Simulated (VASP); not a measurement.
# Cu2O (Pn-3m) in VASP: a series of runs

Cu2O is run at these levels: PBE; tasks: single point.

Everything below comes from runs of VASP 6.6.1. Logs are shortened: lines on timing, memory, paths and dates and some standing lists are left out, and cuts for length are marked.

### 1 The cell of the first run

Symmetry: Pn-3m, No. 224, cubic system. Conventional cell: a = 4.383 Å, b = 4.383 Å, c = 4.383 Å, α = 90.00°, β = 90.00°, γ = 90.00°. Within 2.5 Å of Cu (site symmetry -3m) lie 2 O at 1.90 Å. Within 2.5 Å of O (site symmetry -43m) lie 4 Cu at 1.90 Å.

### 2 Single point, PBE (14.03 Å³/atom)

INCAR

```
SYSTEM = Cu2O
PREC     = Accurate       ! precision mode
ENCUT    = 600            ! plane-wave cutoff, eV
EDIFF    = 1E-6           ! SCF threshold, eV
ISMEAR   = 0              ! smearing method
SIGMA    = 0.02           ! smearing width, eV
LREAL    = .FALSE.        ! projectors in reciprocal space
LASPH    = .TRUE.         ! aspherical terms in the spheres
NELM     = 120            ! most SCF steps
ALGO     = Normal         ! electronic algorithm
ISIF     = 2              ! what is computed and relaxed
LWAVE    = .FALSE.        ! write WAVECAR
LCHARG   = .FALSE.        ! write CHGCAR
GGA      = PE             ! functional
NBANDS   = 37             ! bands
GGA_COMPAT= .FALSE.
```

KPOINTS

```
regular mesh
0
G
  8 8 8
  0 0 0
```

POSCAR

```
Cu2O
1.0
    4.3825416913      0.0000000000      0.0000000000
    0.0000000000      4.3825416913      0.0000000000
    0.0000000000      0.0000000000      4.3825416913
Cu O
4 2
Direct
    0.2500000000      0.2500000000      0.2500000000
    0.2500000000      0.7500000000      0.7500000000
    0.7500000000      0.7500000000      0.2500000000
    0.7500000000      0.2500000000      0.7500000000
    0.0000000000      0.0000000000      0.0000000000
    0.5000000000      0.5000000000      0.5000000000
```

Potentials or basis: VASP PAW PBE potentials, release 64 (Cu, O).

Started as:

```sh
$ cat potpaw_PBE.64/Cu/POTCAR potpaw_PBE.64/O/POTCAR > POTCAR
$ mpirun -np 1 vasp_std > vasp.out
```

OUTCAR:

```text
SYSTEM = Cu2O
   PREC = Accurate
   ENCUT = 600
   EDIFF = 1E-6
   ISMEAR = 0
   LREAL = .FALSE.
   LASPH = .TRUE.
   NELM = 120
   ISIF = 2
   GGA = PE

 ion  position               nearest neighbor table
   1  0.250  0.250  0.250-   5 1.90   6 1.90
   2  0.250  0.750  0.750-   5 1.90   6 1.90
   3  0.750  0.750  0.250-   5 1.90   6 1.90
   4  0.750  0.250  0.750-   5 1.90   6 1.90
   5  0.000  0.000  0.000-   1 1.90   2 1.90   3 1.90   4 1.90
   6  0.500  0.500  0.500-   1 1.90   2 1.90   3 1.90   4 1.90

  LATTYP: Found a simple cubic cell.
 ALAT       =     4.3825416913

  Lattice vectors:

 A1 = (   4.3825416913,   0.0000000000,   0.0000000000)
 A2 = (   0.0000000000,   4.3825416913,   0.0000000000)
 A3 = (   0.0000000000,   0.0000000000,   4.3825416913)

Analysis of symmetry for initial positions (statically):
=====================================================================
 Subroutine PRICEL returns:
 Original cell was already a primitive cell.

 Routine SETGRP: Setting up the symmetry group for a
 simple cubic supercell.

 Subroutine GETGRP returns: Found 48 space group operations
 (whereof 24 operations were pure point group operations)
 out of a pool of 48 trial point group operations.

The static configuration has the point symmetry T_d .
 The point group associated with its full space group is O_h .

Analysis of symmetry for dynamics (positions and initial velocities):
=====================================================================
 Subroutine PRICEL returns:
 Original cell was already a primitive cell.

 Routine SETGRP: Setting up the symmetry group for a
 simple cubic supercell.

 Subroutine GETGRP returns: Found 48 space group operations
 (whereof 24 operations were pure point group operations)
 out of a pool of 48 trial point group operations.

The dynamic configuration has the point symmetry T_d .
 The point group associated with its full space group is O_h .

 Subroutine INISYM returns: Found 48 space group operations
 (whereof 24 operations are pure point group operations),
 and found     1 'primitive' translations

----------------------------------------------------------------------------------------

                                     Primitive cell

  volume of cell :      84.1740

  direct lattice vectors                    reciprocal lattice vectors
     4.382541691  0.000000000  0.000000000     0.228178092  0.000000000  0.000000000
     0.000000000  4.382541691  0.000000000     0.000000000  0.228178092  0.000000000
[... 99 lines left out ...]
   ISIF   =      2    stress and relaxation
   ISYM   =      2    0-nonsym 1-usesym 2-fastsym
   POTIM  = 0.5000    time-step for ionic-motion
   TEBEG  =    0.0;   TEEND  =   0.0 temperature during run
   PSTRESS=    0.0 pullay stress
   NELECT =      56.0000    total number of electrons
   NUPDOWN=      -1.0000    fix difference up-down
   EMIN   =  10.00;   EMAX   =-10.00  energy-range for DOS
   EFERMI =   0.00;   METHOD = LEGACY
   ISMEAR =     0;   SIGMA  =   0.02  broadening in eV -4-tet -1-fermi 0-gaus
   EFERMI_NEDOS =   21; number of points for ismear=-14 and -15
   IALGO  =     38    algorithm
   IMIX   =      4    mixing-type and parameters
     AMIX     =   0.40;   BMIX     =  1.00
     AMIX_MAG =   1.60;   BMIX_MAG =  1.00
  volume/ion in A,a.u.               =      14.03        94.67
  Fermi-wavevector in a.u.,A,eV,Ry     =   1.429151  2.700704 27.789526  2.042473
  Thomas-Fermi vector in A             =   2.549136
   LORBIT       =      0    0 simple, 1 ext, 2 COOP (PROOUT), +10 PAW based schemes
   GGA     = PE    functional components
   LHFCALC =     F    Hartree Fock is set to
   AEXX    =    0.0000 exact exchange contribution
   IVDW    =     0    specifies the selected vdW correction
   LEPSILON=     F    determine dielectric tensor
   LRPA    =     F    only Hartree local field effects (RPA)
 non-spin polarized calculation
 Gauss-broadening in eV      SIGMA  =   0.02
  energy-cutoff  :      600.00
  volume of cell :       84.17
 maximum number of plane-waves:      2841
 NGX is ok and might be reduce to    36
   NGX = 17   NGY = 17   NGZ = 17

 number of electron      55.9999963 magnetization

 Free energy of the ion-electron system (eV)
  ---------------------------------------------------
  ext. energy  EPLUGINS =         0.00000000
  ---------------------------------------------------
  free energy    TOTEN  =       -27.22712841 eV

  energy without entropy =      -27.22712841  energy(sigma->0) =      -27.22712841

 E-fermi :   3.9679     XC(G=0): -10.5930

 val. band max:        3.8579731623   @ k =   0.0000   0.0000   0.0000
 cond. band min:       4.2223987334   @ k =   0.0000   0.0000   0.0000
 fundamental gap:      0.3644255711
 Fermi energy:         3.9679158026

 k-point     1 :       0.0000    0.0000    0.0000
  band No.  band energies     occupation
      1     -15.6264      2.00000
      2     -15.0380      2.00000
      3      -2.6839      2.00000
      4      -2.6839      2.00000
      5      -2.6839      2.00000
      6      -0.4925      2.00000
[... 949 lines left out ...]
     36      12.7821      0.00000
     37      13.8992      0.00000

 [... further k-points ...]

------------------------ aborting loop because EDIFF is reached ----------------------------------------

  FORCE on cell =-STRESS in cart. coord.  units (eV):
  Direction    XX          YY          ZZ          XY          YZ          ZX
  --------------------------------------------------------------------------------------
  -------------------------------------------------------------------------------------
  Total       -2.7168178     -2.7168178     -2.7168178      0.0000000      0.0000000     -0.0000000
  in kB      -51.7121891    -51.7121891    -51.7121891      0.0000000      0.0000000     -0.0000000
  external PRESSURE =     -51.7121891 kB  Pullay stress =       0.0000000 kB

 VOLUME and BASIS-vectors are now :
 -----------------------------------------------------------------------------
  energy-cutoff  :      600.00
  volume of cell :       84.17
      direct lattice vectors                 reciprocal lattice vectors
     4.382541691  0.000000000  0.000000000     0.228178092  0.000000000  0.000000000
     0.000000000  4.382541691  0.000000000     0.000000000  0.228178092  0.000000000
     0.000000000  0.000000000  4.382541691     0.000000000  0.000000000  0.228178092

 POSITION                                       TOTAL-FORCE (eV/Angst)
 -----------------------------------------------------------------------------------
      1.09564      1.09564      1.09564        -0.000000      0.000000     -0.000000
      1.09564      3.28691      3.28691        -0.000000      0.000000     -0.000000
      3.28691      3.28691      1.09564         0.000000     -0.000000      0.000000
      3.28691      1.09564      3.28691         0.000000     -0.000000      0.000000
      0.00000      0.00000      0.00000         0.000000      0.000000      0.000000
      2.19127      2.19127      2.19127         0.000000      0.000000      0.000000
 -----------------------------------------------------------------------------------
    total drift:                                0.000000      0.000000      0.000000

  FREE ENERGIE OF THE ION-ELECTRON SYSTEM (eV)
  ---------------------------------------------------
  free  energy   TOTEN  =       -27.2271284097 eV

  energy  without entropy=      -27.2271284097  energy(sigma->0) =      -27.22712841
```

stdout:

```text
POSCAR found type information on POSCAR CuO
 POSCAR found :  2 types and       6 ions
 scaLAPACK will be used
 LDA part: xc-table for (Slater+PW92), standard interpolation
 POSCAR, INCAR and KPOINTS ok, starting setup
 FFT: planning ... GRIDC
 FFT: planning ... GRID_SOFT
 FFT: planning ... GRID
 WAVECAR not read
 entering main loop
```

Wall time 2.8 min (1 thread of Intel Xeon 8259CL, shared host); peak memory 0.26 GiB.

What came out:

* Free energy: -27.2271 eV
* Pressure: -5.2 GPa
* Band gap on the k mesh: 0.36 eV

Caveat: the cell stands under tension; semilocal functionals underestimate gaps, and a narrow one can read as zero. A k mesh can miss the band edges.

### 3 Single point, PBE (14.56 Å³/atom)

This run uses another cell than the first one, of 14.56 Å³/atom.

INCAR

```
SYSTEM = Cu2O
PREC = Accurate
ENCUT = 600
EDIFF = 1E-6
ISMEAR = 0
SIGMA = 0.02
LREAL = .FALSE.
LASPH = .TRUE.
NELM = 120
ALGO = Normal
ISIF = 2
LWAVE = .FALSE.
LCHARG = .TRUE.
GGA = PE
LELF = .TRUE.
LVHAR = .TRUE.
NBANDS = 37
GGA_COMPAT = .FALSE.
```

KPOINTS

```
Automatic mesh
0
G
  8 8 8
  0 0 0
```

POSCAR: that of step 2 with these lines changed.

```diff
@@ -2,5 +2,5 @@
 1.0
-    4.3825416913      0.0000000000      0.0000000000
-    0.0000000000      4.3825416913      0.0000000000
-    0.0000000000      0.0000000000      4.3825416913
+    4.4369887703      0.0000000000      0.0000000000
+    0.0000000000      4.4369887703      0.0000000000
+    0.0000000000      0.0000000000      4.4369887703
 Cu O
```

Potentials or basis: VASP PAW PBE potentials, release 64 (Cu, O).

Started as:

```sh
$ cat potpaw_PBE.64/Cu/POTCAR potpaw_PBE.64/O/POTCAR > POTCAR
$ mpirun -np 1 vasp_std > vasp.out
```

OUTCAR:

```text
SYSTEM = Cu2O
   PREC = Accurate
   ENCUT = 600
   EDIFF = 1E-6
   ISMEAR = 0
   LREAL = .FALSE.
   LASPH = .TRUE.
   NELM = 120
   ISIF = 2
   GGA = PE

 ion  position               nearest neighbor table
   1  0.250  0.250  0.250-   5 1.92   6 1.92
   2  0.250  0.750  0.750-   5 1.92   6 1.92
   3  0.750  0.750  0.250-   5 1.92   6 1.92
   4  0.750  0.250  0.750-   5 1.92   6 1.92
   5  0.000  0.000  0.000-   1 1.92   2 1.92   3 1.92   4 1.92
   6  0.500  0.500  0.500-   1 1.92   2 1.92   3 1.92   4 1.92

  LATTYP: Found a simple cubic cell.
 ALAT       =     4.4369887703

  Lattice vectors:

 A1 = (   4.4369887703,   0.0000000000,   0.0000000000)
 A2 = (   0.0000000000,   4.4369887703,   0.0000000000)
 A3 = (   0.0000000000,   0.0000000000,   4.4369887703)

Analysis of symmetry for initial positions (statically):
=====================================================================
 Subroutine PRICEL returns:
 Original cell was already a primitive cell.

 Routine SETGRP: Setting up the symmetry group for a
 simple cubic supercell.

 Subroutine GETGRP returns: Found 48 space group operations
 (whereof 24 operations were pure point group operations)
 out of a pool of 48 trial point group operations.

The static configuration has the point symmetry T_d .
 The point group associated with its full space group is O_h .

Analysis of symmetry for dynamics (positions and initial velocities):
=====================================================================
 Subroutine PRICEL returns:
 Original cell was already a primitive cell.

 Routine SETGRP: Setting up the symmetry group for a
 simple cubic supercell.

 Subroutine GETGRP returns: Found 48 space group operations
 (whereof 24 operations were pure point group operations)
 out of a pool of 48 trial point group operations.

The dynamic configuration has the point symmetry T_d .
 The point group associated with its full space group is O_h .

 Subroutine INISYM returns: Found 48 space group operations
 (whereof 24 operations are pure point group operations),
[... 127 lines left out ...]
  Thomas-Fermi vector in A             =   2.533447
   LORBIT       =      0    0 simple, 1 ext, 2 COOP (PROOUT), +10 PAW based schemes
   GGA     = PE    functional components
   LHFCALC =     F    Hartree Fock is set to
   AEXX    =    0.0000 exact exchange contribution
   IVDW    =     0    specifies the selected vdW correction
   LEPSILON=     F    determine dielectric tensor
   LRPA    =     F    only Hartree local field effects (RPA)
 non-spin polarized calculation
 Gauss-broadening in eV      SIGMA  =   0.02
  energy-cutoff  :      600.00
  volume of cell :       87.35
 maximum number of plane-waves:      2968
 NGX is ok and might be reduce to    36
   NGX = 17   NGY = 17   NGZ = 17

 number of electron      56.0000054 magnetization

 Free energy of the ion-electron system (eV)
  ---------------------------------------------------
  ext. energy  EPLUGINS =         0.00000000
  ---------------------------------------------------
  free energy    TOTEN  =       -27.09967393 eV

  energy without entropy =      -27.09967393  energy(sigma->0) =      -27.09967393

 E-fermi :   3.5677     XC(G=0): -10.4002

 val. band max:        3.4855344055   @ k =   0.0000   0.0000   0.0000
 cond. band min:       3.7842549228   @ k =   0.0000   0.0000   0.0000
 fundamental gap:      0.2987205173
 Fermi energy:         3.5677443286

 k-point     1 :       0.0000    0.0000    0.0000
  band No.  band energies     occupation
      1     -15.7238      2.00000
      2     -15.1921      2.00000
      3      -2.7672      2.00000
      4      -2.7672      2.00000
      5      -2.7672      2.00000
      6      -0.6692      2.00000
[... 949 lines left out ...]
     36      12.2430      0.00000
     37      13.2498      0.00000

 [... further k-points ...]

------------------------ aborting loop because EDIFF is reached ----------------------------------------

  FORCE on cell =-STRESS in cart. coord.  units (eV):
  Direction    XX          YY          ZZ          XY          YZ          ZX
  --------------------------------------------------------------------------------------
  -------------------------------------------------------------------------------------
  Total       -4.3958303     -4.3958303     -4.3958303      0.0000000      0.0000000     -0.0000000
  in kB      -80.6281161    -80.6281161    -80.6281161      0.0000000      0.0000000     -0.0000000
  external PRESSURE =     -80.6281161 kB  Pullay stress =       0.0000000 kB

 VOLUME and BASIS-vectors are now :
 -----------------------------------------------------------------------------
  energy-cutoff  :      600.00
  volume of cell :       87.35
      direct lattice vectors                 reciprocal lattice vectors
     4.436988770  0.000000000  0.000000000     0.225378078  0.000000000  0.000000000
     0.000000000  4.436988770  0.000000000     0.000000000  0.225378078  0.000000000
     0.000000000  0.000000000  4.436988770     0.000000000  0.000000000  0.225378078

 POSITION                                       TOTAL-FORCE (eV/Angst)
 -----------------------------------------------------------------------------------
      1.10925      1.10925      1.10925        -0.000000     -0.000000     -0.000000
      1.10925      3.32774      3.32774         0.000000     -0.000000      0.000000
      3.32774      3.32774      1.10925         0.000000     -0.000000     -0.000000
      3.32774      1.10925      3.32774         0.000000      0.000000     -0.000000
      0.00000      0.00000      0.00000        -0.000000      0.000000      0.000000
      2.21849      2.21849      2.21849        -0.000000      0.000000      0.000000
 -----------------------------------------------------------------------------------
    total drift:                                0.000000      0.000000      0.000000

  FREE ENERGIE OF THE ION-ELECTRON SYSTEM (eV)
  ---------------------------------------------------
  free  energy   TOTEN  =       -27.0996739264 eV

  energy  without entropy=      -27.0996739264  energy(sigma->0) =      -27.09967393
```

Run time: 3.1 min. Hardware: 1 thread of Intel Xeon 8259CL, shared host; peak memory 0.27 GiB.

Results:

```yaml
Free_energy: -27.0997 eV
Pressure: -8.1 GPa
Band_gap_on_the_k_mesh: 0.30 eV
```

Caveat: the cell stands under tension; semilocal functionals underestimate gaps, and a narrow one can read as zero.
